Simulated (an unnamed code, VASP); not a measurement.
# One calculation of HfC, two programs

```
Hf C
1.0
     0.00000    2.32500    2.32500
     2.32500    0.00000    2.32500
     2.32500    2.32500    0.00000
Hf C
1 1
Cartesian
  2.3250 2.3250 2.3250
  0.0000 0.0000 0.0000
```

Alike in both runs: task single point; functional PBE0; k mesh 8 × 8 × 8; occupations fermi-dirac, width 0.05 eV; no spin polarisation.

|  | VASP | unnamed code |
| --- | --- | --- |
| version | VASP 6.6.1 | unnamed code |
| potentials or method | VASP PAW PBE potentials, release 64 (Hf_pv, C) | unnamed-code PAW |
| plane-wave cutoff (eV) | 520 | 420 |
| valence electrons in the cell | 14 | 30 |

The unnamed code gave:

| Property | Result |
| --- | --- |
| gap on the k mesh at the Fermi level (eV) | none |
| pressure (GPa) | -1.3 |

Problem. Estimate VASP's values.

Solution. gap on the k mesh at the Fermi level (eV): none; pressure (GPa): -4.3.

A gap of «none» marks a metal or a gap that the smearing closes. VASP's potentials hold 14 valence electrons a cell and the unnamed code's 30, so a difference there can come from the potentials and not from the codes.

Spin-orbit coupling is off throughout.

Cost of the runs:

|  | VASP | unnamed code |
| --- | --- | --- |
| wall time | not given | 42 s |
| run on | 2 cores (one MPI rank each) | 2 threads |
| processor | Intel Xeon Platinum 8259CL (Skylake/Cascade Lake) | AMD EPYC 7R13 (Zen 3) |
| GPUs | none | 1 NVIDIA H100 GPU |
| launch command | `mpirun -np 2 vasp_std > vasp.out` | not recorded |

Each run was timed once on a host shared with other jobs, which can slow it. A time includes anything else that the run computed. The unnamed code was a development build. These times show the scale of the cost.
